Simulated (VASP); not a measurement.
Set up this calculation in VASP 6.6.1, as the native input.

* Task: single point
* Functional: LDA
* Potentials or basis: VASP PAW LDA potentials, release 64 (Cs_sv, Ga_d)
* Cutoff: 400 eV
* k mesh: 3 × 3 × 2
* Occupations: gaussian, width 0.1 eV
* Spin: no spin polarisation
* Dipole correction: no
* Further INCAR settings: ALGO = Normal; EDIFF = 1e-06; NBANDS = 154

The structure of Cs6Ga17 (a cell with a defect) lies in POSCAR:

```
Cs6Ga17
1.0
   -3.1617689300      3.1617689300      7.8285062400
    3.1617689300     -3.1617689300      7.8285062400
    6.3235378600      6.3235378600    -15.6570124800
Cs Ga
6 17
Direct
    0.0033020781      0.0016629640      0.0005195667
    0.3768265950      0.8753435754      0.2497939500
    0.1241558364      0.6391095019      0.2486744817
    0.0078581058     -0.0054885369      0.5017896738
    0.3728710883      0.8564173353      0.7431109933
    0.1473948346      0.6252262428      0.7551517213
    0.5944613529      0.3514489706      0.3606490624
    0.6559942872      0.3756616570      0.1346882108
    0.0687744627      0.3744493939      0.3506142525
    0.5153838409      0.5107048146      0.0086382024
    0.7906441963      0.5648962002      0.3973732831
    0.4353211513      0.2313505215      0.1118317018
    0.7796208633      0.9888053466      0.0964181782
   -0.2168685401      0.0702830576      0.2617947479
    0.6192989638      0.3102831813      0.8517702620
    0.6985171792      0.3806512876      0.6529984625
    0.6161974646      0.9111326798      0.6523514354
    0.0990949953      0.3762952017      0.8480441042
    0.4787123808      0.5039498355      0.4979985998
    0.7788350578      0.5586187752      0.8911933675
    0.4388908656      0.2129940604      0.6042529648
    0.7784647794      0.9753716419      0.6014708988
    0.0127714295      0.2167705244      0.8917634598
```

One way to write it, as run:

INCAR

```
SYSTEM = Cs6Ga17
ALGO = Normal
EDIFF = 1E-6
ENCUT = 400
GGA = CA
GGA_COMPAT = .False.
ISIF = 2
ISMEAR = 0
LASPH = .True.
LCHARG = .True.
LELF = .True.
LREAL = .False.
LVHAR = .True.
LWAVE = .False.
NBANDS = 154
NELM = 120
PREC = Accurate
SIGMA = 0.1
```

KPOINTS

```
k-points
0
Gamma
  3 3 2
  0 0 0
```

Potentials or basis: VASP PAW LDA potentials, release 64 (Cs_sv, Ga_d).

Launch:

```sh
$ cat potpaw_LDA.64/Cs_sv/POTCAR potpaw_LDA.64/Ga_d/POTCAR > POTCAR
$ mpirun -np 1 vasp_std > vasp.out
```

It gave:

- Pressure: -2.2 GPa
- Largest force: 0.038 eV/Å
- Band gap on the k mesh: zero (an odd number of electrons rules out a gap without spin polarisation)

Caveat: spin-orbit coupling is left out, which moves the levels of the heavy elements.

Run time: 39 min on 1 thread of Intel(R) Xeon(R) Platinum 8259CL CPU @ 2.50GHz (Skylake/Cascade Lake) (shared host), peak memory 0.85 GiB.
